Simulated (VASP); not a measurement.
# Cu in VASP: further runs, part 3 of 3

VASP 6.6.1. The steps go on from the part before.

## Step 5: Relaxation of cell and atoms, PBEsol

This run uses another cell than the first one, of 11.35 Å³/atom.

The input, INCAR:

```
ALGO = Normal
EDIFF = 1E-7
EDIFFG = -0.04
ENCUT = 600
GGA = PS
GGA_COMPAT = F
IBRION = 2
ISIF = 3
ISMEAR = 0
LASPH = T
LCHARG = F
LREAL = F
LWAVE = F
NELM = 120
NELMIN = 4
NSW = 90
PREC = Accurate
SIGMA = 0.1
```

The input, KPOINTS:

```
k-points
0
Gamma
  9 9 9
```

The input, POSCAR:

```
Cu
1.0
    1.2713610626      0.7340206517      2.0262860593
   -1.2713610626      0.7340206517      2.0262860593
    0.0000000000     -1.4680413035      2.0262860593
Cu
1
Direct
    0.5000000000      0.5000000000      0.5000000000
```

Potentials or basis: VASP PAW PBE potentials, release 64 (Cu).

Started as:

```
$ cat potpaw_PBE.64/Cu/POTCAR > POTCAR
$ mpirun -np 1 vasp_std > vasp.out
```

OUTCAR:

```text
EDIFF = 1E-7
   EDIFFG = -0.04
   ENCUT = 600
   GGA = PS
   IBRION = 2
   ISIF = 3
   ISMEAR = 0
   LASPH = T
   LREAL = F
   NELM = 120
   NELMIN = 4
   NSW = 90
   PREC = Accurate

 ion  position               nearest neighbor table
   1  0.500  0.500  0.500-

  LATTYP: Found a trigonal (rhomboedric) cell.
 ALAT       =     2.5021951288
 COS(alpha) =     0.4836722583

  Lattice vectors:

 A1 = (   1.2713610626,   0.7340206517,   2.0262860593)
 A2 = (  -1.2713610626,   0.7340206517,   2.0262860593)
 A3 = (   0.0000000000,  -1.4680413035,   2.0262860593)

Analysis of symmetry for initial positions (statically):
=====================================================================
 Subroutine PRICEL returns:
 Original cell was already a primitive cell.

 Routine SETGRP: Setting up the symmetry group for a
 trigonal (rhombohedral) supercell.

 Subroutine GETGRP returns: Found 12 space group operations
 (whereof 12 operations were pure point group operations)
 out of a pool of 12 trial point group operations.

The static configuration has the point symmetry D_3d.

Analysis of symmetry for dynamics (positions and initial velocities):
=====================================================================
 Subroutine PRICEL returns:
 Original cell was already a primitive cell.

 Routine SETGRP: Setting up the symmetry group for a
 trigonal (rhombohedral) supercell.

 Subroutine GETGRP returns: Found 12 space group operations
 (whereof 12 operations were pure point group operations)
 out of a pool of 12 trial point group operations.

The dynamic configuration has the point symmetry D_3d.

 Subroutine INISYM returns: Found 12 space group operations
 (whereof 12 operations are pure point group operations),
 and found     1 'primitive' translations

----------------------------------------------------------------------------------------

                                     Primitive cell

  volume of cell :      11.3456

  direct lattice vectors                    reciprocal lattice vectors
     1.271361063  0.734020652  2.026286059     0.393279309  0.227059915  0.164504578
    -1.271361063  0.734020652  2.026286059    -0.393279309  0.227059915  0.164504578
     0.000000000 -1.468041303  2.026286059     0.000000000 -0.454119830  0.164504578

  length of vectors
     2.502195129  2.502195129  2.502195129     0.482997491  0.482997491  0.482997491

  position of ions in fractional coordinates (direct lattice)
     0.500000000  0.500000000  0.500000000

  ion indices of the primitive-cell ions
   primitive index   ion index
                 1           1

----------------------------------------------------------------------------------------

 KPOINTS: k-points

Automatic generation of k-mesh.
 Grid dimensions read from file:
 generate k-points for:    9    9    9

 Generating k-lattice:

  Cartesian coordinates                     Fractional coordinates (reciprocal lattice)
     0.043697701  0.025228879  0.018278286     0.111111111 -0.000000000  0.000000000
    -0.043697701  0.025228879  0.018278286    -0.000000000  0.111111111  0.000000000
     0.000000000 -0.050457759  0.018278286     0.000000000  0.000000000  0.111111111

  Length of vectors
     0.053666388  0.053666388  0.053666388
[... 43 lines left out ...]
   NGXF,Y,Z  is equivalent  to a cutoff of  26.58, 26.58, 26.58 a.u.
 SYSTEM =  unknown system
   PREC   = accura    normal or accurate (medium, high low for compatibility)
   ISTART =      0    job   : 0-new  1-cont  2-samecut
   ICHARG =      2    charge: 1-file 2-atom 10-const
   ISPIN  =      1    spin polarized calculation?
   LNONCOLLINEAR =      F non collinear calculations
   LSORBIT =      F    spin-orbit coupling
   LASPH  =      T    aspherical Exc in radial PAW
   ENCUT  =  600.0 eV  44.10 Ry    6.64 a.u.   5.00  5.00  5.00*2*pi/ulx,y,z
   NELM   =    120;   NELMIN=  4; NELMDL= -5     # of ELM steps
   EDIFF  = 0.1E-06   stopping-criterion for ELM
   LREAL  =      F    real-space projection
   EDIFFG = -.4E-01   stopping-criterion for IOM
   NSW    =     90    number of steps for IOM
   IBRION =      2    ionic relax: 0-MD 1-quasi-New 2-CG
   NFREE  =      1    steps in history (QN), initial steepest desc. (CG)
   ISIF   =      3    stress and relaxation
   ISYM   =      2    0-nonsym 1-usesym 2-fastsym
   POTIM  = 0.5000    time-step for ionic-motion
   TEBEG  =    0.0;   TEEND  =   0.0 temperature during run
   PSTRESS=    0.0 pullay stress
   NELECT =      11.0000    total number of electrons
   NUPDOWN=      -1.0000    fix difference up-down
   EMIN   =  10.00;   EMAX   =-10.00  energy-range for DOS
   EFERMI =   0.00;   METHOD = LEGACY
   ISMEAR =     0;   SIGMA  =   0.10  broadening in eV -4-tet -1-fermi 0-gaus
   EFERMI_NEDOS =   21; number of points for ismear=-14 and -15
   IALGO  =     38    algorithm
   IMIX   =      4    mixing-type and parameters
     AMIX     =   0.40;   BMIX     =  1.00
     AMIX_MAG =   1.60;   BMIX_MAG =  1.00
  volume/ion in A,a.u.               =      11.35        76.56
  Fermi-wavevector in a.u.,A,eV,Ry     =   1.620302  3.061927 35.720448  2.625379
  Thomas-Fermi vector in A             =   2.714263
   LORBIT       =      0    0 simple, 1 ext, 2 COOP (PROOUT), +10 PAW based schemes
   GGA     = PS    functional components
   LHFCALC =     F    Hartree Fock is set to
   AEXX    =    0.0000 exact exchange contribution
   IVDW    =     0    specifies the selected vdW correction
   LEPSILON=     F    determine dielectric tensor
   LRPA    =     F    only Hartree local field effects (RPA)
 conjugate gradient relaxation of ions
 non-spin polarized calculation
 Gauss-broadening in eV      SIGMA  =   0.10
  energy-cutoff  :      600.00
  volume of cell :       11.35
 maximum number of plane-waves:       386
   NGX =  9   NGY =  9   NGZ =  9

--------------------------------------- Ionic step        1  -------------------------------------------

 number of electron      11.0000010 magnetization

 Free energy of the ion-electron system (eV)
  ---------------------------------------------------
  ext. energy  EPLUGINS =         0.00000000
  ---------------------------------------------------
  free energy    TOTEN  =        -4.31915995 eV

  energy without entropy =       -4.31835357  energy(sigma->0) =       -4.31875676

------------------------ aborting loop because EDIFF is reached ----------------------------------------

  FORCE on cell =-STRESS in cart. coord.  units (eV):
  Direction    XX          YY          ZZ          XY          YZ          ZX
  --------------------------------------------------------------------------------------
  -------------------------------------------------------------------------------------
  Total       -0.0926624     -0.0926624      0.2827117      0.0000000     -0.0000000      0.0000000
  in kB      -13.0853433    -13.0853433     39.9231840      0.0000000     -0.0000000      0.0000000
  external PRESSURE =       4.5841658 kB  Pullay stress =       0.0000000 kB
[... 92 lines left out ...]
--------------------------------------- Ionic step        4  -------------------------------------------

 number of electron      11.0000013 magnetization

 Free energy of the ion-electron system (eV)
  ---------------------------------------------------
  ext. energy  EPLUGINS =         0.00000000
  ---------------------------------------------------
  free energy    TOTEN  =        -4.32214096 eV

  energy without entropy =       -4.32152520  energy(sigma->0) =       -4.32183308

 E-fermi :   7.9731     XC(G=0): -13.1460

 val. band max:        7.7707038213   @ k =  -0.3333  -0.3333   0.1111
 cond. band min:       8.0752501612   @ k =  -0.4444   0.4444   0.4444
 fundamental gap:      0.3045463399
 Fermi energy:         7.9730866785

 k-point     1 :       0.0000    0.0000    0.0000
  band No.  band energies     occupation
      1      -1.7894      2.00000
      2       4.7640      2.00000
      3       4.7689      2.00000
      4       4.7689      2.00000
      5       5.6531      2.00000
      6       5.6531      2.00000
      7      30.8240      0.00000
      8      33.7268      0.00000
      9      33.7699      0.00000
[... 265 lines left out ...]
 k-point    24 :       0.4444    0.4444   -0.0000
  band No.  band energies     occupation
      1       2.7840      2.00000
      2       3.3180      2.00000
      3       6.2233      2.00000
      4       6.3427      2.00000
      5       6.3427      2.00000
      6       8.4951      0.00000
      7      16.4480      0.00000
      8      21.4811      0.00000
      9      21.5089      0.00000

 [... further k-points ...]

------------------------ aborting loop because EDIFF is reached ----------------------------------------

  FORCE on cell =-STRESS in cart. coord.  units (eV):
  Direction    XX          YY          ZZ          XY          YZ          ZX
  --------------------------------------------------------------------------------------
  -------------------------------------------------------------------------------------
  Total        0.0348899      0.0348899      0.0240262      0.0000000     -0.0000000      0.0000000
  in kB        4.9299045      4.9299045      3.3948669      0.0000000     -0.0000000      0.0000000
  external PRESSURE =       4.4182253 kB  Pullay stress =       0.0000000 kB
[... 16 lines left out ...]
  FREE ENERGIE OF THE ION-ELECTRON SYSTEM (eV)
  ---------------------------------------------------
  free  energy   TOTEN  =        -4.3221409629 eV

  energy  without entropy=       -4.3215252042  energy(sigma->0) =       -4.32183308

 reached required accuracy - stopping structural energy minimisation
```

OSZICAR:

```text
N       E                     dE             d eps       ncg     rms          rms(c)
DAV:   1     0.346722707883E+02    0.34672E+02   -0.60663E+03  1586   0.230E+03
DAV:   2    -0.506540306185E+01   -0.39738E+02   -0.37875E+02  1539   0.199E+02
DAV:   3    -0.541163063630E+01   -0.34623E+00   -0.34529E+00  1868   0.269E+01
[... 30 lines left out ...]
DAV:   3    -0.432243876535E+01    0.30543E-02   -0.23147E-02  1607   0.363E+00    0.121E-01
DAV:   4    -0.432214140921E+01    0.29736E-03   -0.33902E-04  1966   0.322E-01    0.457E-03
DAV:   5    -0.432214132658E+01    0.82636E-07   -0.37275E-06  1847   0.361E-02    0.307E-03
DAV:   6    -0.432214097725E+01    0.34933E-06   -0.30819E-07  1647   0.150E-02    0.246E-04
DAV:   7    -0.432214096292E+01    0.14328E-07   -0.35432E-09   838   0.122E-03
   4 F= -.43221410E+01 E0= -.43218331E+01  d E =-.467363E-04
```

Wall time 19 s (1 thread of Intel Xeon Platinum 8488C (Sapphire Rapids), shared host); peak memory 0.13 GiB.

Results:

```
Free energy                           : -4.3221 eV
Relaxed volume                        : 11.34 Å³/atom
Relaxed cell                          : a = 2.522 Å, b = 2.522 Å, c = 2.522 Å, α = 59.96°, β = 59.96°, γ = 59.96°
Space group after relaxing (to 0.1 Å) : Fm-3m (No. 225)
Energy gained by relaxing             : 3.0 meV/atom
Ionic steps                           : 4
Pressure after relaxing               : 0.4 GPa
Band gap on the k mesh                : zero (an odd number of electrons rules out a gap without spin polarisation)
```

Step by step:
```tsv
step	energy change (eV)	largest force (eV/Å)	pressure (GPa)	volume (Å³)
1	0.0000	0.0000	0.46	11.35
2	-0.0028	0.0000	-0.39	11.40
3	-0.0029	0.0000	-0.62	11.41
4	-0.0030	0.0000	0.44	11.34
```

Final structure:
```cif
data_structure
_symmetry_space_group_name_H-M 'P 1'
_symmetry_Int_Tables_number 1
_cell_length_a 2.5224
_cell_length_b 2.5224
_cell_length_c 2.5224
_cell_angle_alpha 59.962
_cell_angle_beta 59.962
_cell_angle_gamma 59.962
_cell_volume 11.34
loop_
_atom_site_label
_atom_site_type_symbol
_atom_site_fract_x
_atom_site_fract_y
_atom_site_fract_z
_atom_site_occupancy
Cu1 Cu 0.50000 0.50000 0.50000 1
```

Caveat: the PAW data sets were made with another functional, which shifts forces and pressure a little.

## Step 6: Single point, PBEsol

The input, INCAR:

```
PREC = Accurate
ENCUT = 600
EDIFF = 1E-6
ISMEAR = 0
SIGMA = 0.1
LREAL = F
LASPH = T
NELM = 120
ALGO = Normal
ISIF = 2
LWAVE = F
LCHARG = T
GGA = PS
LELF = T
LVHAR = T
NBANDS = 12
GGA_COMPAT = F
```

The input, KPOINTS:

```
regular mesh
0
Gamma
  26 26 26
```

The input, POSCAR:

```
Cu
1.0
    0.0000000000      1.7817943807      1.7817943807
    1.7817943807      0.0000000000      1.7817943807
    1.7817943807      1.7817943807      0.0000000000
Cu
1
Direct
    0.0000000000      0.0000000000      0.0000000000
```

Potentials or basis: VASP PAW PBE potentials, release 64 (Cu).

Started as:

```
$ cat potpaw_PBE.64/Cu/POTCAR > POTCAR
$ mpirun -np 1 vasp_std > vasp.out
```

Run time: 43 s. Hardware: 1 thread of Intel Xeon Platinum 8488C (Sapphire Rapids), shared host; peak memory 0.19 GiB.

Results (log left out):

```yaml
Free_energy: -4.3098 eV
Pressure: 0.8 GPa
Band_gap_on_the_k_mesh: zero (an odd number of electrons rules out a gap without spin polarisation)
```

Levels at points of the mesh, in eV from the Fermi level:
```csv
k point,band 3,band 4,band 5,band 6,band 7,band 8,band 9,band 10
"(0.00, 0.00, 0.00)",-3.16,-3.16,-2.28,-2.28,22.92,25.87,25.87,25.87
"(0.50, 0.00, 0.00)",-3.20,-1.67,-1.67,-1.17,3.96,21.40,22.69,22.69
"(0.50, 0.50, 0.00)",-1.69,-1.52,-1.52,1.42,7.40,13.37,13.37,17.99
```

Caveat: the PAW data sets were made with another functional, which shifts forces and pressure a little.

## Step 7: The runs side by side

```tsv
task	cell	k mesh	gap on the mesh (eV)	pressure (GPa)
single point	a = 2.519 Å, angles 60.0°, 1 atom, atomic positions A	9 × 9 × 9	none	0.7
single point	a = 2.520 Å, angles 60.0°, 1 atom, atomic positions A	9 × 9 × 9	none	0.8
single point	a = 4.310 Å, angles 34.3°, 2 atoms, atomic positions B	6 × 6 × 6	none	0.8
relaxation of cell and atoms	relaxed from a = 2.502 Å, angles 61.1°, 1 atom, atomic positions A	9 × 9 × 9	none	0.4
single point	a = 2.520 Å, angles 60.0°, 1 atom, atomic positions A	26 × 26 × 26	none	0.8
```

Alike in all rows: level PBEsol; potentials or basis VASP PAW PBE potentials, release 64 (Cu); no spin polarisation; cutoff (eV) 600; smearing gaussian 0.1 eV.

Caveats: some runs use coarse meshes; the PAW data sets were made with another functional, which shifts forces and pressure a little.

Total energies depend on the potentials used, so only differences within one code and one set of settings carry meaning.
